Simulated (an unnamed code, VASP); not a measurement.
FeO: VASP beside the unnamed code

```
CELL_PARAMETERS angstrom
0.00000 2.14093 2.14093
2.14093 0.00000 2.14093
2.14093 2.14093 0.00000
ATOMIC_POSITIONS crystal
Fe 0.00000 0.00000 0.00000
O 0.50000 0.50000 0.50000
```

Alike in both runs: task single point; functional BLYP; dispersion D4; k mesh 11 × 11 × 11; occupations fermi-dirac, width 0.05 eV; collinear spin.

|  | VASP | unnamed code |
| --- | --- | --- |
| version | VASP 6.6.1 | unnamed code |
| potentials or method | VASP PAW PBE potentials, release 64 (Fe_sv, O) | unnamed-code PAW |
| plane-wave cutoff (eV) | 700 | 420 |
| valence electrons in the cell | 22 | 22 |

```tsv
	VASP	unnamed code	unnamed code less VASP
gap on the k mesh at the Fermi level (eV)	none	none	-
net moment per atom (μB)	2.00	2.00	0.000
size of the moment on the site where the two differ most (μB)	3.46	3.43	-0.032
```

VASP's potentials were made for PBE, not for BLYP. Site moments also hang on the region over which each program counts them. A gap of «none» marks a metal or a gap that the smearing closes.

Run times:

- unnamed code: 1.9 s of wall time on 2 threads of an AMD EPYC 7B13 (Zen 3), started by `dft run input.yaml --threads 2 --pin off --max-ram 5120MiB --backend cpu --events-out ev --progress --plain --runs-dir out`.

Each run was timed once on a host shared with other jobs, which can slow it. A run may also have computed things that aren't shown. The unnamed code was a development build.
